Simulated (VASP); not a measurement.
# TiSi16 (a cell with a defect) in VASP: single point with PBEsol

Aim: the single point of TiSi16 (a cell with a defect) with PBEsol.

Program: VASP 6.6.1. These are calculated values, not measurements. Logs are shortened: lines on timing, memory, paths and dates and some standing lists are left out, and cuts for length are marked.

### 1 The cell of the first run

The cell holds a defect, 17 atoms: a = 7.679 Å, b = 7.679 Å, c = 7.679 Å, α = 60.00°, β = 60.00°, γ = 60.00°.

### 2 Single point, PBEsol

Contents of INCAR:

```
ALGO = Normal
EDIFF = 1E-7
ENCUT = 520
GGA = PS
ISIF = 2
ISMEAR = -1
LASPH = T
LCHARG = T
LELF = T
LREAL = Auto
LVHAR = T
LWAVE = F
NBANDS = 52
NELM = 60
PREC = Accurate
SIGMA = 0.02
```

Contents of KPOINTS:

```
k-points
0
Gamma
  2 2 2
```

Contents of POSCAR:

```
TiSi16
1.0
    0.0000000000      5.4300000000      5.4300000000
    5.4300000000      0.0000000000      5.4300000000
    5.4300000000      5.4300000000      0.0000000000
Si Ti
16 1
Direct
   -0.0011086556     -0.0120847145     -0.0014852670
    0.1438077348      0.0686867403      0.1433847145
   -0.0006906077     -0.0131977901      0.5141675875
    0.1095906998      0.1397017495      0.6247293738
    0.0185796501      0.4450796501      0.0180435543
    0.1126720994      0.6163490792      0.1128527624
   -0.0338152855      0.5115268877      0.5105635359
    0.1132642726      0.6151276243      0.6576208103
    0.5148145488     -0.0142418048     -0.0006825046
    0.6251039595      0.1385389503      0.1099197974
    0.4806207182      0.0566212707      0.4807220074
    0.6254970534      0.1374587477      0.6255887661
    0.5105818600      0.5102757827     -0.0332641805
    0.6579340700      0.6139246777      0.1137784530
    0.5110542357      0.5090634438      0.5117735727
    0.6055150092      0.6802162983      0.6063264273
    0.3120499079      0.5626784530      0.3121679558
```

Potentials or basis: VASP PAW PBE potentials, release 64 (Si, Ti_sv).

Started as:

```sh
cat potpaw_PBE.64/Si/POTCAR potpaw_PBE.64/Ti_sv/POTCAR > POTCAR
mpirun -np 1 vasp_std > vasp.out
```

OUTCAR:

```text
EDIFF = 1E-7
   ENCUT = 520
   GGA = PS
   ISIF = 2
   ISMEAR = -1
   LASPH = T
   LREAL = Auto
   NELM = 60
   PREC = Accurate

 ion  position               nearest neighbor table
   1  0.999  0.988  0.999-   6 2.33   2 2.34  10 2.35   4 2.35
   2  0.144  0.069  0.143-   1 2.34   3 2.34   9 2.34   5 2.36
   3  0.999  0.987  0.514-   8 2.33   2 2.34  12 2.35   4 2.35
   4  0.110  0.140  0.625-   7 2.33  11 2.34   1 2.35   3 2.35
   5  0.019  0.445  0.018-   6 2.28   8 2.28  14 2.28   2 2.36
   6  0.113  0.616  0.113-   5 2.28   1 2.33  17 2.44   7 2.50  13 2.50
   7  0.966  0.512  0.511-  16 2.28   4 2.33  17 2.43   6 2.50   8 2.50
   8  0.113  0.615  0.658-   5 2.28   3 2.33  17 2.44  15 2.50   7 2.50
   9  0.515  0.986  0.999-  14 2.33   2 2.34  12 2.35  10 2.35
  10  0.625  0.139  0.110-  13 2.33  11 2.34   1 2.35   9 2.35
  11  0.481  0.057  0.481-  12 2.34  10 2.34   4 2.34  16 2.36
  12  0.625  0.137  0.626-  15 2.33  11 2.34   3 2.35   9 2.35
  13  0.511  0.510  0.967-  16 2.28  10 2.33  17 2.44   6 2.50  14 2.50
  14  0.658  0.614  0.114-   5 2.28   9 2.33  17 2.44  15 2.50  13 2.50
  15  0.511  0.509  0.512-  16 2.28  12 2.33  17 2.44   8 2.50  14 2.50
  16  0.606  0.680  0.606-  15 2.28  13 2.28   7 2.28  11 2.36
  17  0.312  0.563  0.312-   7 2.43  14 2.44  13 2.44   8 2.44  15 2.44   6 2.44

  LATTYP: Found a face centered cubic cell.
 ALAT       =    10.8600000000

  Lattice vectors:

 A1 = (   0.0000000000,   5.4300000000,   5.4300000000)
 A2 = (   5.4300000000,   0.0000000000,   5.4300000000)
 A3 = (   5.4300000000,   5.4300000000,   0.0000000000)

Analysis of symmetry for initial positions (statically):
=====================================================================
 Subroutine PRICEL returns:
 Original cell was already a primitive cell.

 Routine SETGRP: Setting up the symmetry group for a
 face centered cubic supercell.

 Subroutine GETGRP returns: Found  1 space group operations
 (whereof  1 operations were pure point group operations)
 out of a pool of 48 trial point group operations.

The static configuration has the point symmetry C_1 .

Analysis of symmetry for dynamics (positions and initial velocities):
=====================================================================
 Subroutine PRICEL returns:
 Original cell was already a primitive cell.

 Routine SETGRP: Setting up the symmetry group for a
 face centered cubic supercell.

 Subroutine GETGRP returns: Found  1 space group operations
 (whereof  1 operations were pure point group operations)
 out of a pool of 48 trial point group operations.

The dynamic configuration has the point symmetry C_1 .

 Subroutine INISYM returns: Found  1 space group operations
 (whereof  1 operations are pure point group operations),
 and found     1 'primitive' translations

----------------------------------------------------------------------------------------

                                     Primitive cell

  volume of cell :     320.2060

  direct lattice vectors                    reciprocal lattice vectors
     0.000000000  5.430000000  5.430000000    -0.092081031  0.092081031  0.092081031
     5.430000000  0.000000000  5.430000000     0.092081031 -0.092081031  0.092081031
     5.430000000  5.430000000  0.000000000     0.092081031  0.092081031 -0.092081031

  length of vectors
     7.679179644  7.679179644  7.679179644     0.159489025  0.159489025  0.159489025

  position of ions in fractional coordinates (direct lattice)
     0.998891344  0.987915286  0.998514733
     0.143807735  0.068686740  0.143384715
     0.999309392  0.986802210  0.514167587
     0.109590700  0.139701749  0.624729374
     0.018579650  0.445079650  0.018043554
     0.112672099  0.616349079  0.112852762
[... 9 lines left out ...]
     0.605515009  0.680216298  0.606326427
     0.312049908  0.562678453  0.312167956

  ion indices of the primitive-cell ions
   primitive index   ion index
                 1           1
                 2           2
                 3           3
                 4           4
                 5           5
                 6           6
[... 9 lines left out ...]
                16          16
                17          17

----------------------------------------------------------------------------------------

 KPOINTS: k-points

Automatic generation of k-mesh.
 Grid dimensions read from file:
 generate k-points for:    2    2    2

 Generating k-lattice:

  Cartesian coordinates                     Fractional coordinates (reciprocal lattice)
    -0.046040516  0.046040516  0.046040516     0.500000000  0.000000000  0.000000000
     0.046040516 -0.046040516  0.046040516     0.000000000  0.500000000  0.000000000
     0.046040516  0.046040516 -0.046040516     0.000000000  0.000000000  0.500000000

  Length of vectors
     0.079744512  0.079744512  0.079744512

  Shift w.r.t. Gamma in fractional coordinates (k-lattice)
     0.000000000  0.000000000  0.000000000

 Subroutine IBZKPT returns following result:
 ===========================================

 Found      8 irreducible k-points:

 Following reciprocal coordinates:
            Coordinates               Weight
  0.000000  0.000000  0.000000      1.000000
  0.500000  0.000000  0.000000      1.000000
  0.000000  0.500000  0.000000      1.000000
  0.000000  0.000000  0.500000      1.000000
  0.500000  0.500000  0.500000      1.000000
  0.500000  0.500000  0.000000      1.000000
  0.000000  0.500000  0.500000      1.000000
  0.500000  0.000000  0.500000      1.000000
   k-points           NKPTS =      8   k-points in BZ     NKDIM =      8   number of bands    NBANDS=     52
   number of dos      NEDOS =    301   number of ions     NIONS =     17
   total plane-waves  NPLWV = 216000
   dimension x,y,z NGX =    60 NGY =   60 NGZ =   60
   dimension x,y,z NGXF=   120 NGYF=  120 NGZF=  120
   ions per type =              16   1
   NGX,Y,Z   is equivalent  to a cutoff of  12.99, 12.99, 12.99 a.u.
   NGXF,Y,Z  is equivalent  to a cutoff of  25.98, 25.98, 25.98 a.u.
 SYSTEM =  unknown system
   PREC   = accura    normal or accurate (medium, high low for compatibility)
   ISTART =      0    job   : 0-new  1-cont  2-samecut
   ICHARG =      2    charge: 1-file 2-atom 10-const
   ISPIN  =      1    spin polarized calculation?
   LNONCOLLINEAR =      F non collinear calculations
   LSORBIT =      F    spin-orbit coupling
   LASPH  =      T    aspherical Exc in radial PAW
   ENCUT  =  520.0 eV  38.22 Ry    6.18 a.u.  14.28 14.28 14.28*2*pi/ulx,y,z
   NELM   =     60;   NELMIN=  2; NELMDL= -5     # of ELM steps
   EDIFF  = 0.1E-06   stopping-criterion for ELM
   LREAL  =      T    real-space projection
   EDIFFG = 0.1E-05   stopping-criterion for IOM
   NSW    =      0    number of steps for IOM
   IBRION =     -1    ionic relax: 0-MD 1-quasi-New 2-CG
   NFREE  =      0    steps in history (QN), initial steepest desc. (CG)
   ISIF   =      2    stress and relaxation
   ISYM   =      2    0-nonsym 1-usesym 2-fastsym
   POTIM  = 0.5000    time-step for ionic-motion
   TEBEG  =    0.0;   TEEND  =   0.0 temperature during run
   PSTRESS=    0.0 pullay stress
   NELECT =      76.0000    total number of electrons
   NUPDOWN=      -1.0000    fix difference up-down
   EMIN   =  10.00;   EMAX   =-10.00  energy-range for DOS
   EFERMI =   0.00;   METHOD = LEGACY
   ISMEAR =    -1;   SIGMA  =   0.02  broadening in eV -4-tet -1-fermi 0-gaus
   EFERMI_NEDOS =   21; number of points for ismear=-14 and -15
   IALGO  =     38    algorithm
   IMIX   =      4    mixing-type and parameters
     AMIX     =   0.40;   BMIX     =  1.00
     AMIX_MAG =   1.60;   BMIX_MAG =  1.00
  volume/ion in A,a.u.               =      18.84       127.11
  Fermi-wavevector in a.u.,A,eV,Ry     =   1.013607  1.915439 13.978610  1.027399
  Thomas-Fermi vector in A             =   2.146786
   LORBIT       =      0    0 simple, 1 ext, 2 COOP (PROOUT), +10 PAW based schemes
   GGA     = PS    functional components
   LHFCALC =     F    Hartree Fock is set to
   AEXX    =    0.0000 exact exchange contribution
   IVDW    =     0    specifies the selected vdW correction
   LEPSILON=     F    determine dielectric tensor
   LRPA    =     F    only Hartree local field effects (RPA)
 non-spin polarized calculation
  energy-cutoff  :      520.00
  volume of cell :      320.21
 maximum number of plane-waves:      8646
 NGX is ok and might be reduce to    60

 number of electron      76.0000001 magnetization

 Free energy of the ion-electron system (eV)
  ---------------------------------------------------
  ext. energy  EPLUGINS =         0.00000000
  ---------------------------------------------------
  free energy    TOTEN  =       -96.59143776 eV

  energy without entropy =      -96.57000178  energy(sigma->0) =      -96.58071977

 E-fermi :   6.7862     XC(G=0):  -9.8880

 val. band max:        6.7847665529   @ k =   0.5000   0.0000   0.0000
 cond. band min:       6.7891526330   @ k =   0.0000   0.0000   0.5000
 fundamental gap:      0.0043860801
 Fermi energy:         6.7861551716

 k-point     1 :       0.0000    0.0000    0.0000
  band No.  band energies     occupation
      1     -49.8196      2.00000
      2     -26.4003      2.00000
      3     -26.2340      2.00000
      4     -26.2298      2.00000
      5      -5.7208      2.00000
      6      -3.4862      2.00000
[... 42 lines left out ...]
     49       8.3982      0.00000
     50       8.8510      0.00000

 k-point     2 :       0.5000    0.0000    0.0000
  band No.  band energies     occupation
      1     -49.8196      2.00000
      2     -26.4003      2.00000
      3     -26.2340      2.00000
      4     -26.2298      2.00000
      5      -4.9113      2.00000
      6      -4.8915      2.00000
[... 310 lines left out ...]
 k-point     8 :       0.5000    0.0000    0.5000
  band No.  band energies     occupation
      1     -49.8196      2.00000
      2     -26.4003      2.00000
      3     -26.2340      2.00000
      4     -26.2298      2.00000
      5      -4.6317      2.00000
      6      -4.6114      2.00000
[... 42 lines left out ...]
     49       9.8328      0.00000
     50      10.3710      0.00000
 [bands above 50 left out]

------------------------ aborting loop because EDIFF is reached ----------------------------------------

  FORCE on cell =-STRESS in cart. coord.  units (eV):
  Direction    XX          YY          ZZ          XY          YZ          ZX
  --------------------------------------------------------------------------------------
  -------------------------------------------------------------------------------------
  Total        7.2300009      7.1664656      7.2875910      2.1954788      2.1615856     -2.1141948
  in kB       36.1759087     35.8580047     36.4640658     10.9852603     10.8156727    -10.5785487
  external PRESSURE =      36.1659931 kB  Pullay stress =       0.0000000 kB

 VOLUME and BASIS-vectors are now :
 -----------------------------------------------------------------------------
  energy-cutoff  :      520.00
  volume of cell :      320.21
      direct lattice vectors                 reciprocal lattice vectors
     0.000000000  5.430000000  5.430000000    -0.092081031  0.092081031  0.092081031
     5.430000000  0.000000000  5.430000000     0.092081031 -0.092081031  0.092081031
     5.430000000  5.430000000  0.000000000     0.092081031  0.092081031 -0.092081031

 POSITION                                       TOTAL-FORCE (eV/Angst)
 -----------------------------------------------------------------------------------
     10.78632     10.84592     10.78836        -0.004837     -0.006953     -0.004230
      1.15155      1.55945      1.15384        -0.011894      0.010388     -0.011025
      8.15027      8.21818     10.78459         0.008946      0.003662     -0.005090
      4.15086      3.98736      1.35366         0.005467     -0.005550     -0.009746
      2.51476      0.19886      2.51767        -0.005890      0.007471     -0.004414
      3.95957      1.22460      3.95858        -0.001346     -0.001804      0.004798
[... 9 lines left out ...]
      6.98593      6.58030      6.98152         0.006909     -0.008752      0.007111
      4.75042      3.38950      4.74977        -0.001541      0.007579      0.003258
 -----------------------------------------------------------------------------------
    total drift:                                0.005758      0.010232      0.000940

  FREE ENERGIE OF THE ION-ELECTRON SYSTEM (eV)
  ---------------------------------------------------
  free  energy   TOTEN  =       -96.5914377587 eV

  energy  without entropy=      -96.5700017802  energy(sigma->0) =      -96.58071977
```

Run time: 5.1 min. Hardware: 1 thread of Intel Xeon Platinum 8259CL at 2.50GHz (Skylake/Cascade Lake), shared host; peak memory 0.5 GiB.

Results:

```
Free energy            : -96.5914 eV
Pressure               : 3.6 GPa
Largest force          : 0.021 eV/Å
Band gap on the k mesh : zero (bands 38 and 39 overlap by 0.23 eV)
```

Forces on the atoms (eV/Å):
```
Si  -0.005 -0.007 -0.004
Si  -0.012  0.010 -0.011
Si   0.009  0.004 -0.005
Si   0.005 -0.006 -0.010
Si  -0.006  0.007 -0.004
Si  -0.001 -0.002  0.005
Si   0.000  0.002 -0.002
Si   0.000 -0.001  0.002
Si  -0.006  0.005  0.006
Si  -0.004 -0.006  0.005
Si   0.012 -0.011  0.013
Si   0.004  0.003  0.005
Si   0.003  0.006  0.000
Si   0.001 -0.006 -0.011
Si  -0.007  0.002  0.001
Si   0.007 -0.009  0.007
Ti  -0.002  0.008  0.003
```

Caveat: the k points lie up to 0.50 Å⁻¹ apart; the PAW data sets were made with another functional, which shifts forces and pressure a little.
